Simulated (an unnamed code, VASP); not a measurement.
## TeWO in VASP and in the unnamed code

```xyz
3
Lattice="3.1730 0.0000 0.0000 -1.5865 2.7479 0.0000 0.0000 0.0000 30.6455" Properties=species:S:1:pos:R:3 pbc="T T T"
W     0.0000    1.8319    9.2975
O     1.5865    0.9160   10.3615
Te    1.5865    0.9160    7.3410
```

Alike in both runs: task single point; functional r2SCAN; k mesh 12 × 12 × 1; no spin polarisation.

|  | VASP | unnamed code |
| --- | --- | --- |
| version | VASP 6.6.1 | unnamed code |
| potentials or method | VASP PAW PBE potentials, release 64 (W_sv, O, Te) | plane waves, PAW |
| plane-wave cutoff (eV) | 520 | 500 |
| occupations | gaussian, width 0.01 eV | fixed |
| valence electrons in the cell | 26 | 36 |

|  | VASP | unnamed code | unnamed code less VASP |
| --- | --- | --- | --- |
| gap on the k mesh at the Fermi level (eV) | 0.86 | 0.86 | +0.002 |
| rms of the force components (eV/Å) | 0.055 | 0.001 | -0.0542 |

VASP's potentials were made for PBE, not for r2SCAN. Atom by atom the forces differ by 0.055 eV/Å (rms over components). VASP's potentials hold 26 valence electrons a cell and the unnamed code's 36, so a difference there can come from the potentials and not from the codes.

Neither program's run includes spin-orbit coupling.

Cost of the runs:

|  | VASP | unnamed code |
| --- | --- | --- |
| wall time | not given | 11 s |
| run on | 1 core | 4 threads |
| processor | Intel Xeon 6975P-C (Granite Rapids) | Arm Neoverse V2 |
| launch command | `mpirun -np 1 vasp_std > vasp.out` | `dft run input.yaml --threads 4 --pin off --max-ram 5529MiB --backend cpu --events-out ev --progress --plain --runs-dir out` |

Each time is that of a single run on a host shared with other jobs, which can slow it. A run may also have computed things that aren't shown. The unnamed code was a development build.
